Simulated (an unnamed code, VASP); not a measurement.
SnO2 in VASP and in the unnamed code

The input INCAR:

```
  ALGO = Normal
  EDIFF = 1E-7
  EDIFFG = -0.01
  ENCUT = 520
  GGA = PE
  IBRION = 2
  ISIF = 2
  ISMEAR = -1
  KPAR = 4
  LASPH = True
  LCHARG = False
  LREAL = False
  LWAVE = False
  NELM = 60
  NSW = 60
  PREC = Accurate
  SIGMA = 0.05
```

File KPOINTS:

```
k-points
0
Gamma
  4 4 4
```

Contents of POSCAR:

```
SnO2
1.0
    5.1752560000     -0.1035051200      0.0000000000
   -0.1035051200      5.1752560000      0.0000000000
    0.0000000000      0.0000000000      5.1752560000
Sn O
4 8
Direct
    0.0000000000      0.0000000000      0.0000000000
    0.5000000000      0.0000000000      0.5000000000
    0.5000000000      0.5000000000      0.0000000000
    0.0000000000      0.5000000000      0.5000000000
    0.6610980000      0.8389020000      0.1610980000
    0.8389020000      0.1610980000      0.6610980000
    0.1610980000      0.6610980000      0.8389020000
    0.3389020000      0.3389020000      0.3389020000
    0.6610980000      0.6610980000      0.6610980000
    0.8389020000      0.3389020000      0.1610980000
    0.1610980000      0.8389020000      0.3389020000
    0.3389020000      0.1610980000      0.8389020000
```

The input input.yaml:

```yaml
crystal:
  lattice:
    - [5.175256, -0.10350512, 0.0]
    - [-0.10350512, 5.175256, 0.0]
    - [0.0, 0.0, 5.175256]
  atoms:
    - { symbol: Sn, position: [0.0, 0.0, 0.0] }
    - { symbol: Sn, position: [0.5, 0.0, 0.5] }
    - { symbol: Sn, position: [0.5, 0.5, 0.0] }
    - { symbol: Sn, position: [0.0, 0.5, 0.5] }
    - { symbol: O, position: [0.661098, 0.838902, 0.161098] }
    - { symbol: O, position: [0.838902, 0.161098, 0.661098] }
    - { symbol: O, position: [0.161098, 0.661098, 0.838902] }
    - { symbol: O, position: [0.338902, 0.338902, 0.338902] }
    - { symbol: O, position: [0.661098, 0.661098, 0.661098] }
    - { symbol: O, position: [0.838902, 0.338902, 0.161098] }
    - { symbol: O, position: [0.161098, 0.838902, 0.338902] }
    - { symbol: O, position: [0.338902, 0.161098, 0.838902] }
hamiltonian:
  xc: pbe
  pseudopotentials: { kind: paw }
kpoints:
  mp_grid: { grid: [4, 4, 4] }
scf:
  occupations: { method: fermi_dirac, width: 0.05 }
output:
  forces: true
  stress: true
  eigenvalues: true
  write_density: true
  write_potential: true
  elf: true
  volumetric_format: npy
relax:
  f_tol: 0.01
  max_steps: 40
```

Alike in both runs: task relaxation of the atoms; functional PBE; k mesh 4 × 4 × 4; occupations fermi-dirac, width 0.05 eV; no spin polarisation.

```csv
,VASP,unnamed code
version,VASP 6.6.1,unnamed code
potentials or method,"VASP PAW PBE potentials, release 64 (Sn_d, O)",unnamed-code PAW
plane-wave cutoff (eV),520,420
valence electrons in the cell,104,104
```

|  | VASP | unnamed code | unnamed code less VASP |
| --- | --- | --- | --- |
| gap on the k mesh at the Fermi level, each at its own relaxed structure (eV) | 0.49 | 0.50 | +0.008 |

How long it took:

- unnamed code: 11 s of wall time on 4 threads of an Arm Neoverse V2, started by `dft run input.yaml --threads 4 --pin off --max-ram 11264MiB --backend cpu --events-out ev --progress --plain --runs-dir out`.

Each time is that of a single run on a shared host, so it is rough. The unnamed code's time covers its whole relaxation, of 3 steps. The unnamed code was a development build.
